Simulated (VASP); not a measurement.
# Cr (Fd-3m) in VASP: a series of runs, part 2 of 2

VASP 6.6.1. The steps go on from the part before.

## 3. Relaxation of cell and atoms, PBE

This run uses another cell than the first one, of 14.95 Å³/atom, 0.905 times its volume.

INCAR

```
PREC = Accurate ; ENCUT = 600
EDIFF = 1E-7 ; ISMEAR = 0
SIGMA = 0.1 ; LREAL = F
LASPH = T ; NELM = 100
ALGO = Normal ; ISIF = 3
LWAVE = F ; LCHARG = F
GGA = PE ; IBRION = 2
NSW = 90 ; EDIFFG = -0.04
```

KPOINTS

```
regular mesh
0
Gamma
  6 6 6
```

POSCAR

```
Cr
1.0
    0.0000000000      2.4633814864      2.4633814864
    2.4633814864      0.0000000000      2.4633814864
    2.4633814864      2.4633814864      0.0000000000
Cr
2
Direct
    0.5000000000      0.5000000000      0.5000000000
    0.7500000000      0.7500000000      0.7500000000
```

Potentials or basis: VASP PAW PBE potentials, release 64 (Cr_pv).

The run is started by

```console
$ cat potpaw_PBE.64/Cr_pv/POTCAR > POTCAR
$ mpirun -np 1 vasp_std > vasp.out
```

Wall time 27 s (1 thread of Intel Xeon Platinum 8488C (Sapphire Rapids), shared host); peak memory 0.15 GiB.

Results (log left out):

| Property | Result |
| --- | --- |
| Free energy | -14.7389 eV |
| Relaxed volume | 16.56 Å³/atom |
| Relaxed cell | a = 3.605 Å, b = 3.605 Å, c = 3.605 Å, α = 60.00°, β = 60.00°, γ = 60.00° |
| Space group after relaxing (to 0.05 Å) | Fd-3m (No. 227) |
| Energy gained by relaxing | 57.4 meV/atom |
| Ionic steps | 3 |
| Pressure after relaxing | 0.1 GPa |
| Band gap on the k mesh | zero (band 12 reaches 6.49 eV, above the bottom of band 13 at 6.01 eV) |

The path:
| step | energy change (eV) | largest force (eV/Å) | pressure (GPa) | volume (Å³) |
| --- | --- | --- | --- | --- |
| 1 | 0.0000 | 0.0000 | 12.40 | 29.90 |
| 2 | -0.0780 | 0.0000 | -5.52 | 35.19 |
| 3 | -0.1147 | 0.0000 | 0.06 | 33.12 |

Final structure:
```xyz
2
Lattice="0.0000 2.5489 2.5489 2.5489 0.0000 2.5489 2.5489 2.5489 0.0000" Properties=species:S:1:pos:R:3 pbc="T T T"
Cr    2.5489    2.5489    2.5489
Cr    3.8234    3.8234    3.8234
```

Levels at points of the mesh, in eV from the Fermi level:
| k point | band 10 | band 11 | band 12 | band 13 | band 14 | band 15 |
| --- | --- | --- | --- | --- | --- | --- |
| (0.00, 0.00, 0.00) | -1.04 | -1.04 | -1.04 | 1.08 | 1.08 | 1.08 |
| (0.50, 0.00, 0.00) | -1.41 | -1.06 | -1.06 | -0.02 | 1.83 | 1.83 |
| (0.50, 0.50, 0.00) | -0.97 | -0.09 | -0.09 | 0.77 | 0.77 | 2.99 |

Caveat: the k points lie up to 0.36 Å⁻¹ apart in the final cell; the run has no spin polarisation. Spin polarisation is off, so any magnetic state and its effect on volume and gap are missing.

## 4. Single point, PBE, collinear spin, ferromagnetic start

This run uses another cell than the first one, of 14.95 Å³/atom, 0.905 times its volume.

INCAR

```
ALGO = Normal ; EDIFF = 1E-6
ENCUT = 520 ; GGA = PE
ISIF = 2 ; ISMEAR = 0
ISPIN = 2 ; LASPH = T
LCHARG = T ; LELF = T
LMAXMIX = 4 ; LORBIT = 11
LREAL = F ; LVHAR = T
LWAVE = F ; MAGMOM = 3 3
NBANDS = 23 ; NELM = 150
PREC = Accurate ; SIGMA = 0.1
```

KPOINTS

```
k-points
0
Gamma
  6 6 6
```

POSCAR is that of step 3.

The run is started by

```console
$ cat potpaw_PBE.64/Cr_pv/POTCAR > POTCAR
$ mpirun -np 1 vasp_std > vasp.out
```

Run time: 28 s. Hardware: 1 thread of Intel Xeon Platinum 8488C (Sapphire Rapids), shared host; peak memory 0.16 GiB.

The run converged. Its results:

```
Free energy                                           : -14.6241 eV
Pressure                                              : 12.5 GPa
Band gap on the k mesh                                : zero (filled and empty bands overlap)
Net moment                                            : 0.00 μB per cell
Valence electrons inside the program's atomic spheres : Cr 11.31
```

Levels at points of the mesh, in eV from the Fermi level:
Spin up:
| k point | band 10 | band 11 | band 12 | band 13 | band 14 | band 15 |
| --- | --- | --- | --- | --- | --- | --- |
| (0.00, 0.00, 0.00) | -1.22 | -1.22 | -1.22 | 1.13 | 1.13 | 1.13 |
| (0.50, 0.00, 0.00) | -1.76 | -1.28 | -1.28 | 0.06 | 2.00 | 2.00 |
| (0.50, 0.50, 0.00) | -1.18 | 0.08 | 0.08 | 0.73 | 0.73 | 3.30 |
Spin down:
```csv
k point,band 8,band 9,band 10,band 11,band 12,band 13,band 14,band 15,band 16,band 17
"(0.00, 0.00, 0.00)",-1.86,-1.86,-1.22,-1.22,-1.22,1.13,1.13,1.13,3.48,3.48
"(0.50, 0.00, 0.00)",-2.25,-1.76,-1.76,-1.28,-1.28,0.06,2.00,2.00,3.06,3.06
"(0.50, 0.50, 0.00)",-3.09,-1.18,-1.18,0.08,0.08,0.73,0.73,3.30,3.30,4.48
```

Caveat: the k points lie up to 0.37 Å⁻¹ apart; the starting moments collapsed, and a magnetic state may lie lower.

## 5. Single point, PBE

INCAR

```
PREC = Accurate ; ENCUT = 520
EDIFF = 1E-7 ; ISMEAR = 0
SIGMA = 0.1 ; LREAL = False
LASPH = True ; NELM = 100
ALGO = Fast ; ISIF = 2
LWAVE = False ; LCHARG = False
GGA = PE ; NBANDS = 19
```

KPOINTS

```
Automatic mesh
0
Gamma
  18 18 18
```

POSCAR

```
Cr
1.0
    0.0000000000      2.5469361536      2.5469361536
    2.5469361536      0.0000000000      2.5469361536
    2.5469361536      2.5469361536      0.0000000000
Cr
2
Direct
    0.0000000000      0.0000000000      0.0000000000
    0.2500000000      0.2500000000      0.2500000000
```

The run is started by

```console
$ cat potpaw_PBE.64/Cr_pv/POTCAR > POTCAR
$ mpirun -np 1 vasp_std > vasp.out
```

Run time: 1.9 min. Hardware: 1 thread of Intel Xeon Platinum 8488C (Sapphire Rapids), shared host; peak memory 0.22 GiB.

It converged, with:

| Quantity | Value |
| --- | --- |
| Free energy | -14.7288 eV |
| Pressure | 0.2 GPa |
| Band gap on the k mesh | zero (band 12 reaches 6.59 eV, above the bottom of band 13 at 6.03 eV) |

Levels at points of the mesh, in eV from the Fermi level:
| k point | band 9 | band 10 | band 11 | band 12 | band 13 | band 14 | band 15 | band 16 |
| --- | --- | --- | --- | --- | --- | --- | --- | --- |
| (0.00, 0.00, 0.00) | -1.53 | -1.06 | -1.06 | -1.06 | 1.07 | 1.07 | 1.07 | 3.13 |
| (0.50, 0.00, 0.00) | -1.43 | -1.43 | -1.08 | -1.08 | -0.03 | 1.82 | 1.82 | 2.76 |
| (0.50, 0.50, 0.00) | -0.98 | -0.98 | -0.09 | -0.09 | 0.76 | 0.76 | 2.99 | 2.99 |

Caveat: the run has no spin polarisation. Spin polarisation is off, so any magnetic state and its effect on volume and gap are missing.

## 6. Relaxation of cell and atoms, PBE

INCAR

```
PREC = Accurate ; ENCUT = 600
EDIFF = 1E-6 ; ISMEAR = 0
SIGMA = 0.1 ; LREAL = F
LASPH = T ; NELM = 100
ALGO = Fast ; ISIF = 3
LWAVE = F ; LCHARG = F
GGA = PE ; IBRION = 2
NSW = 100 ; EDIFFG = -0.01
```

KPOINTS is that of step 5.

POSCAR is that of step 5.

Potentials or basis: VASP PAW PBE potentials, release 64 (Cr_pv).

The run is started by

```console
$ cat potpaw_PBE.64/Cr_pv/POTCAR > POTCAR
$ mpirun -np 1 vasp_std > vasp.out
```

It took 4.1 min on 1 thread of Intel Xeon Platinum 8488C (Sapphire Rapids), shared host; peak memory 0.25 GiB.

It converged, with:

| Property | Result |
| --- | --- |
| Free energy | -14.7288 eV |
| Relaxed volume | 16.56 Å³/atom |
| Relaxed cell | a = 3.605 Å, b = 3.605 Å, c = 3.605 Å, α = 60.00°, β = 60.00°, γ = 60.00° |
| Space group after relaxing (to 0.05 Å) | Fd-3m (No. 227) |
| Energy gained by relaxing | 0.0 meV/atom |
| Ionic steps | 4 |
| Pressure after relaxing | 0.0 GPa |
| Band gap on the k mesh | zero (band 12 reaches 6.57 eV, above the bottom of band 13 at 6.00 eV) |

Final structure:
```
Cr
1.0
     0.00000    2.54885    2.54885
     2.54885    0.00000    2.54885
     2.54885    2.54885    0.00000
Cr
2
Direct
  0.00000 0.00000 0.00000
  0.25000 0.25000 0.25000
```

Levels at points of the mesh, in eV from the Fermi level:
| k point | band 9 | band 10 | band 11 | band 12 | band 13 | band 14 | band 15 | band 16 |
| --- | --- | --- | --- | --- | --- | --- | --- | --- |
| (0.00, 0.00, 0.00) | -1.52 | -1.05 | -1.05 | -1.05 | 1.07 | 1.07 | 1.07 | 3.12 |
| (0.50, 0.00, 0.00) | -1.43 | -1.43 | -1.07 | -1.07 | -0.03 | 1.81 | 1.81 | 2.76 |
| (0.50, 0.50, 0.00) | -0.98 | -0.98 | -0.10 | -0.10 | 0.76 | 0.76 | 2.98 | 2.98 |

Caveat: the run has no spin polarisation.

## 7. Summary

| task | cell | k mesh | cutoff (eV) | gap on the mesh (eV) | pressure (GPa) | relaxed volume (Å³/atom) |
| --- | --- | --- | --- | --- | --- | --- |
| single point | a = 3.602 Å, angles 60.0°, 2 atoms | 6 × 6 × 6 | 520 | none | 0.5 | - |
| relaxation of cell and atoms | relaxed from a = 3.484 Å, angles 60.0°, 2 atoms | 6 × 6 × 6 | 600 | none | 0.1 | 16.56 |
| single point | a = 3.602 Å, angles 60.0°, 2 atoms | 18 × 18 × 18 | 520 | none | 0.2 | - |
| relaxation of cell and atoms | relaxed from a = 3.602 Å, angles 60.0°, 2 atoms | 18 × 18 × 18 | 600 | none | 0.0 | 16.56 |

Alike in all rows: level PBE; potentials or basis VASP PAW PBE potentials, release 64 (Cr_pv); no spin polarisation; smearing gaussian 0.1 eV.

Caveats: some runs use coarse meshes; the run has no spin polarisation.

Total energies depend on the potentials used, so only differences within one code and one set of settings carry meaning.
